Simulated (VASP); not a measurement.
# Al2Te: single point with PBE

Al2Te:

```
Al Te
1.0
     0.00000    3.49470    3.49470
     3.49470    0.00000    3.49470
     3.49470    3.49470    0.00000
Al Te
2 1
Direct
  0.25000 0.25000 0.25000
  0.75000 0.75000 0.75000
  0.00000 0.00000 0.00000
```

```json
{"Program": "VASP 6.6.1", "Task": "single point", "Functional": "PBE", "Potentials or basis": "VASP PAW PBE potentials, release 64 (Al, Te)", "Cutoff": "500 eV", "k mesh": "10 × 10 × 10", "Occupations": "fermi-dirac, width 0.15 eV", "Spin": "no spin polarisation"}
```

The pressure is 0.0 GPa. The band gap on the k mesh is zero (bands 6 and 7 overlap by 0.64 eV).

Levels at points of the mesh, in eV from the Fermi level:
| k point | band 4 | band 5 | band 6 | band 7 | band 8 | band 9 |
| --- | --- | --- | --- | --- | --- | --- |
| (0.00, 0.00, 0.00) | -3.20 | -3.20 | -1.15 | -0.34 | -0.34 | -0.34 |
| (0.50, 0.00, 0.00) | -3.78 | -3.68 | 0.20 | 0.20 | 1.02 | 3.08 |
| (0.50, 0.50, 0.00) | -4.60 | -3.64 | -1.35 | 2.38 | 3.74 | 3.74 |

Run time: 28 s on 1 thread of Intel(R) Xeon(R) Processor (Emerald Rapids), with other jobs on the host, peak memory 0.22 GiB.

Caveat: spin-orbit coupling is left out, which moves the levels of the heavy elements.
